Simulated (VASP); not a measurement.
A run of VASP 6.6.1:

File POSCAR:

```
SrTiO3
1.0
    3.9177112476      0.0000000000      0.0000000000
    0.0000000000      3.9177112476      0.0000000000
    0.0000000000      0.0000000000      4.0352425850
Sr Ti O
1 1 3
Direct
    0.0000000000      0.0000000000      0.0000000000
    0.5000000000      0.5000000000      0.5000000000
    0.5000000000      0.0000000000      0.5000000000
    0.5000000000      0.5000000000      0.0000000000
    0.0000000000      0.5000000000      0.5000000000
```

The input INCAR.step1:

```
ALGO     = Normal         # electronic algorithm
EDIFF    = 1E-4           # SCF threshold, eV
ENCUT    = 520            # plane-wave cutoff, eV
GGA      = PE             # functional
ISMEAR   = 0              # smearing method
LASPH    = True           # aspherical terms in the spheres
LCHARG   = False          # write CHGCAR
LDAU     = True           # DFT+U
LDAUJ    = 0 0 0        
LDAUL    = -1 2 -1        # shell
LDAUTYPE = 2            
LDAUU    = 0 4 0          # U, eV
LMAXMIX  = 4              # l up to which the mixer works
LREAL    = False          # projectors in reciprocal space
LWAVE    = True           # write WAVECAR
NBANDS   = 28             # bands
NELM     = 150            # most SCF steps
PREC     = Accurate       # precision mode
SIGMA    = 0.02           # smearing width, eV
```

The input INCAR.step2:

```
ALGO     = Normal         # electronic algorithm
EDIFF    = 1E-6           # SCF threshold, eV
ENCUT    = 520            # plane-wave cutoff, eV
ISIF     = 2              # what is computed and relaxed
ISMEAR   = 0              # smearing method
ISTART   = 1            
LASPH    = True           # aspherical terms in the spheres
LCHARG   = True           # write CHGCAR
LDAU     = True           # DFT+U
LDAUJ    = 0 0 0        
LDAUL    = -1 2 -1        # shell
LDAUPRINT= 1            
LDAUTYPE = 2            
LDAUU    = 0 4 0          # U, eV
LELF     = True           # ELF
LMAXMIX  = 4              # l up to which the mixer works
LMIXTAU  = True         
LREAL    = False          # projectors in reciprocal space
LVHAR    = True         
LWAVE    = False          # write WAVECAR
METAGGA  = R2SCAN         # meta-GGA
NBANDS   = 28             # bands
NELM     = 150            # most SCF steps
PREC     = Accurate       # precision mode
SIGMA    = 0.02           # smearing width, eV
```

KPOINTS

```
k-points
0
Gamma
  6 6 6
```

Potentials or basis: VASP PAW PBE potentials, release 64 (Sr_sv, Ti_sv, O).

Command:

```console
$ cat potpaw_PBE.64/Sr_sv/POTCAR potpaw_PBE.64/Ti_sv/POTCAR potpaw_PBE.64/O/POTCAR > POTCAR
$ cp INCAR.step1 INCAR
$ mpirun -np 1 vasp_std > vasp.out
$ cp INCAR.step2 INCAR
$ mpirun -np 1 vasp_std > vasp.out
```

Hardware: 1 thread of Intel(R) Xeon(R) Platinum 8488C (Sapphire Rapids), with other jobs on the host.

Q: How long does it take, and how much memory?

A: Run time: 3.2 min on 1 thread of Intel(R) Xeon(R) Platinum 8488C (Sapphire Rapids), with other jobs on the host, peak memory 0.21 GiB. Counts: k points 40.
